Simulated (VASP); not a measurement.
# Cl (Cmce) in VASP: elastic constants with PBE

Aim: the elastic constants of Cl with PBE.

Program: VASP 6.6.1. These are calculated values, not measurements. Logs are shortened: lines on timing, memory, paths and dates and some standing lists are left out, and cuts for length are marked.

## (1) The cell of the first run

Symmetry: Cmce, No. 64, orthorhombic system. The conventional cell has a = 6.290 Å, b = 4.500 Å, c = 8.210 Å, α = 90.00°, β = 90.00°, γ = 90.00°. Cl (site symmetry m) has 1 Cl at 2.02 Å within 2.7 Å.

## (2) Elastic constants, PBE

INCAR

```
  PREC = Accurate
  ENCUT = 500
  EDIFF = 1E-8
  ISMEAR = 0
  SIGMA = 0.01
  LREAL = False
  LASPH = True
  NELM = 120
  ALGO = Normal
  ISIF = 3
  LWAVE = False
  LCHARG = True
  GGA = PE
  NBANDS = 22
  IBRION = 6
  NFREE = 2
  POTIM = 0.015
  NSW = 1
  GGA_COMPAT = False
```

KPOINTS

```
regular mesh
0
Gamma
  6 6 4
```

POSCAR

```
Cl
1.0
    3.1450000000     -2.2500000000      0.0000000000
    3.1450000000      2.2500000000      0.0000000000
    0.0000000000      0.0000000000      8.2100000000
Cl
4
Direct
    0.8700000000      0.1300000000      0.1000000000
    0.6300000000      0.3700000000      0.6000000000
    0.3700000000      0.6300000000      0.4000000000
    0.1300000000      0.8700000000      0.9000000000
```

Potentials or basis: VASP PAW PBE potentials, release 64 (Cl).

On the command line:

```
$ cat potpaw_PBE.64/Cl/POTCAR > POTCAR
$ mpirun -np 1 vasp_std > vasp.out
```

OUTCAR:

```text
PREC = Accurate
   ENCUT = 500
   EDIFF = 1E-8
   ISMEAR = 0
   LREAL = False
   LASPH = True
   NELM = 120
   ISIF = 3
   GGA = PE
   IBRION = 6
   NFREE = 2
   POTIM = 0.015
   NSW = 1

 ion  position               nearest neighbor table
   1  0.870  0.130  0.100-   4 2.02
   2  0.630  0.370  0.600-   3 2.02
   3  0.370  0.630  0.400-   2 2.02
   4  0.130  0.870  0.900-   1 2.02

  LATTYP: Found a base centered orthorhombic cell.
 ALAT       =     4.5000000000
 B/A-ratio  =     1.3977777778
 C/A-ratio  =     1.8244444444

  Lattice vectors:

 A1 = (  -3.1450000000,  -2.2500000000,   0.0000000000)
 A2 = (   3.1450000000,  -2.2500000000,   0.0000000000)
 A3 = (   0.0000000000,   0.0000000000,   8.2100000000)

Analysis of symmetry for initial positions (statically):
=====================================================================
 Subroutine PRICEL returns:
 Original cell was already a primitive cell.

 Routine SETGRP: Setting up the symmetry group for a
 base centered orthorhombic supercell.

 Subroutine GETGRP returns: Found  8 space group operations
 (whereof  4 operations were pure point group operations)
 out of a pool of  8 trial point group operations.

The static configuration has the point symmetry C_2h.
 The point group associated with its full space group is D_2h.

Analysis of symmetry for dynamics (positions and initial velocities):
=====================================================================
 Subroutine PRICEL returns:
 Original cell was already a primitive cell.

 Routine SETGRP: Setting up the symmetry group for a
 base centered orthorhombic supercell.

 Subroutine GETGRP returns: Found  8 space group operations
 (whereof  4 operations were pure point group operations)
 out of a pool of  8 trial point group operations.

The dynamic configuration has the point symmetry C_2h.
 The point group associated with its full space group is D_2h.

 Subroutine INISYM returns: Found  8 space group operations
 (whereof  4 operations are pure point group operations),
 and found     1 'primitive' translations

----------------------------------------------------------------------------------------

                                     Primitive cell

  volume of cell :     116.1920

  direct lattice vectors                    reciprocal lattice vectors
     3.145000000 -2.250000000  0.000000000     0.158982512 -0.222222222  0.000000000
     3.145000000  2.250000000  0.000000000     0.158982512  0.222222222  0.000000000
     0.000000000  0.000000000  8.210000000     0.000000000  0.000000000  0.121802680

  length of vectors
     3.866978795  3.866978795  8.210000000     0.273236445  0.273236445  0.121802680

  position of ions in fractional coordinates (direct lattice)
     0.870000000  0.130000000  0.100000000
     0.630000000  0.370000000  0.600000000
     0.370000000  0.630000000  0.400000000
     0.130000000  0.870000000  0.900000000

  ion indices of the primitive-cell ions
   primitive index   ion index
                 1           1
                 2           2
                 3           3
                 4           4

----------------------------------------------------------------------------------------

[... 126 lines left out ...]
  Total        0.8591655      0.0426132     -0.3230232      0.0000000     -0.0000000      0.0000000
  in kB       11.8470735      0.5875952     -4.4541822      0.0000000     -0.0000000      0.0000000
  external PRESSURE =       2.6601622 kB  Pullay stress =       0.0000000 kB
[... 95 lines left out ...]
  FREE ENERGIE OF THE ION-ELECTRON SYSTEM (eV)
  ---------------------------------------------------
  free  energy   TOTEN  =        -7.2987028256 eV

  energy  without entropy=       -7.2987028256  energy(sigma->0) =       -7.29870283

[... ionic steps 4 to 16 ...]

--------------------------------------- Ionic step       17  -------------------------------------------

 number of electron      28.0000009 magnetization

------------------------ aborting loop because EDIFF is reached ----------------------------------------
[... 71 lines left out ...]
--------------------------------------- Ionic step       19  -------------------------------------------

 number of electron      28.0000009 magnetization

 Free energy of the ion-electron system (eV)
  ---------------------------------------------------
  ext. energy  EPLUGINS =         0.00000000
  ---------------------------------------------------
  free energy    TOTEN  =        -7.31257225 eV

  energy without entropy =       -7.31257225  energy(sigma->0) =       -7.31257225

 E-fermi :  -0.5153     XC(G=0):  -7.7320

 val. band max:       -0.6063152163   @ k =   0.5000   0.0000   0.5000
 cond. band min:       1.9601789165   @ k =   0.0000   0.0000   0.0000
 fundamental gap:      2.5664941328
 Fermi energy:        -0.5153017851

 k-point     1 :       0.0000    0.0000    0.0000
  band No.  band energies     occupation
      1     -17.2489      2.00000
      2     -17.0287      2.00000
      3     -13.2054      2.00000
      4     -12.6730      2.00000
      5      -5.9191      2.00000
      6      -5.1243      2.00000
[... 589 lines left out ...]
     21       9.7041      0.00000
     22      10.5487      0.00000

 [... further k-points ...]

------------------------ aborting loop because EDIFF is reached ----------------------------------------

  FORCE on cell =-STRESS in cart. coord.  units (eV):
  Direction    XX          YY          ZZ          XY          YZ          ZX
  --------------------------------------------------------------------------------------
  -------------------------------------------------------------------------------------
  Total        0.8556365      0.1900427     -0.0527813      0.0000000      0.1970882      0.0000000
  in kB       11.7984116      2.6205080     -0.7278032      0.0000000      2.7176592      0.0000000
  external PRESSURE =       4.5637055 kB  Pullay stress =       0.0000000 kB
[... 19 lines left out ...]
  FREE ENERGIE OF THE ION-ELECTRON SYSTEM (eV)
  ---------------------------------------------------
  free  energy   TOTEN  =        -7.3125722504 eV

  energy  without entropy=       -7.3125722504  energy(sigma->0) =       -7.31257225

 INTERNAL STRAIN TENSORS FROM STRAINED CELLS
 ============================================

 INTERNAL STRAIN TENSOR FOR ION    1 for displacements in x,y,z  (eV/Angst):
          X           Y           Z          XY          YZ          ZX
  --------------------------------------------------------------------------------
  x     0.00000     0.00000     0.00000    -0.02846     0.00000    -0.58714
  y     0.46760    -6.58676   -13.11405    -0.00059    -9.26971    -0.00002
  z     0.23995    -9.51241   -17.62102     0.00038   -12.81160     0.00001

 INTERNAL STRAIN TENSORS FROM DISPLACED ATOMS
 ============================================

 INTERNAL STRAIN TENSOR FOR ION    1 for displacements in x,y,z  (eV/Angst):
          X           Y           Z          XY          YZ          ZX
  --------------------------------------------------------------------------------
  x     0.00000     0.00000     0.00000    -0.18868     0.00000    -0.58775
  y     0.47331    -6.74628   -13.09060     0.00000    -9.33556     0.00000
  z     0.23603    -9.52074   -17.67937     0.00000   -12.80645     0.00000

 INTERNAL STRAIN TENSOR FOR ION    4 for displacements in x,y,z  (eV/Angst):
          X           Y           Z          XY          YZ          ZX
  --------------------------------------------------------------------------------
  x     0.00000     0.00000     0.00000     0.18868     0.00000     0.58775
  y    -0.47331     6.74628    13.09060     0.00000     9.33556     0.00000
  z    -0.23603     9.52074    17.67937     0.00000    12.80645     0.00000

 Eigenvectors and eigenvalues of the dynamical matrix
 ----------------------------------------------------

   1 f  =   14.613264 THz    91.817849 2PiTHz  487.446035 cm-1    60.435579 meV
             X         Y         Z           dx          dy          dz
      3.145000 -1.665000  0.821000    -0.000000    0.278016    0.415581
      3.145000 -0.585000  4.926000    -0.000000    0.278016   -0.415581
      3.145000  0.585000  3.284000     0.000000   -0.278016    0.415581
      3.145000  1.665000  7.389000     0.000000   -0.278016   -0.415581
[... 57 lines left out ...]
  10 f  =    0.000000 THz     0.000000 2PiTHz    0.000001 cm-1     0.000000 meV
             X         Y         Z           dx          dy          dz
      3.145000 -1.665000  0.821000     0.500000    0.000000    0.000000
      3.145000 -0.585000  4.926000     0.500000    0.000000    0.000000
      3.145000  0.585000  3.284000     0.500000    0.000000    0.000000
      3.145000  1.665000  7.389000     0.500000    0.000000    0.000000

  11 f/i=    0.000640 THz     0.004021 2PiTHz    0.021345 cm-1     0.002646 meV
             X         Y         Z           dx          dy          dz
      3.145000 -1.665000  0.821000    -0.000000    0.500000   -0.000170
      3.145000 -0.585000  4.926000    -0.000000    0.500000    0.000170
      3.145000  0.585000  3.284000    -0.000000    0.500000    0.000170
      3.145000  1.665000  7.389000    -0.000000    0.500000   -0.000170

  12 f/i=    0.722126 THz     4.537251 2PiTHz   24.087527 cm-1     2.986471 meV
             X         Y         Z           dx          dy          dz
      3.145000 -1.665000  0.821000     0.000000    0.499930    0.008377
      3.145000 -0.585000  4.926000     0.000000   -0.499930    0.008377
      3.145000  0.585000  3.284000     0.000000   -0.499930    0.008377
      3.145000  1.665000  7.389000     0.000000    0.499930    0.008377

--------------------------------------------------------------------------------------------------------

 ELASTIC MODULI CONTR FROM IONIC RELAXATION (kBar)
 Direction    XX          YY          ZZ          XY          YZ          ZX
 --------------------------------------------------------------------------------
 XX          -2.9452      7.8737     19.6814     -0.0000     -0.0000     -0.0000
 YY           7.8737   -245.7775   -459.6685     -0.0000     -0.0000      0.0000
 ZZ          19.6814   -459.6685   -868.8200      0.0000     -0.0000      0.0000
 XY          -0.0000     -0.0000      0.0000     -1.8405      0.0000     -0.0000
 YZ          -0.0000      0.0000      0.0000      0.0000   -458.7131      0.0000
 ZX          -0.0000      0.0000      0.0000     -0.0000      0.0000    -12.4392
 --------------------------------------------------------------------------------

 TOTAL ELASTIC MODULI (kBar)
 Direction    XX          YY          ZZ          XY          YZ          ZX
 --------------------------------------------------------------------------------
 XX         119.1036     44.6512     36.8385     -0.0000     -0.0000     -0.0000
 YY          44.6512     77.9953     14.9135     -0.0000     -0.0000      0.0000
 ZZ          36.8385     14.9135    112.3856      0.0000     -0.0000      0.0000
 XY          -0.0000     -0.0000      0.0000     38.9296      0.0000     -0.0000
 YZ          -0.0000      0.0000      0.0000      0.0000     26.2399      0.0000
 ZX          -0.0000      0.0000      0.0000     -0.0000      0.0000     41.8980
 --------------------------------------------------------------------------------
```

Run time: 24 min. Hardware: 1 thread of Intel Xeon Platinum 8259CL at 2.50GHz (Skylake/Cascade Lake), shared host; peak memory 0.36 GiB.

What came out:

| Property | Result |
| --- | --- |
| Voigt bulk modulus | 6 GPa |
| Highest phonon frequency at Γ | 487 cm⁻¹ |
| Most unstable mode | 24i cm⁻¹ |

Phonon frequencies in cm⁻¹ (negative: imaginary):
| q point | frequencies |
| --- | --- |
| (0.000, 0.000, 0.000) | -24 0 0 0 44 63 90 99 108 119 486 487 |

Elastic tensor in Voigt notation (GPa, in the Cartesian axes of the cell as first typed):
```
13  5  4  0  0  0
 5  8  1  0  0  0
 4  1 11  0  0  0
 0  0  0  3  0  0
 0  0  0  0  4  0
 0  0  0  0  0  4
```

Clamped-ion elastic tensor (GPa):
```
13  4  2  0  0  0
 4 32 47  0  0  0
 2 47 98  0  0  0
 0  0  0 48  0  0
 0  0  0  0  5  0
 0  0  0  0  0  4
```

Pressure term: the pressures along x, y and z are 1.2, 0.06 and −0.45 GPa, from the first "in kB" line of OUTCAR. VASP's IBRION = 6 tables leave the pressure out of the nine constants of the upper-left block (C11, C12, …, C33). This is a convention, and it matters only for a stressed cell: the moduli and the test of stability need the slopes of stress against strain, which include it. So each of those nine had the mean of the pressures along its two axes added, and the others, such as C44, are unchanged. For a stress that isn't hydrostatic this is approximate, and the constants may still be off by about 1.6 GPa. That makes C11 13 GPa in place of 12. The table in the OUTCAR excerpt is as VASP printed it.

Caveat: some modes are imaginary; this functional lacks dispersion, which holds the molecules together, so the pressure and a relaxed volume are unreliable.
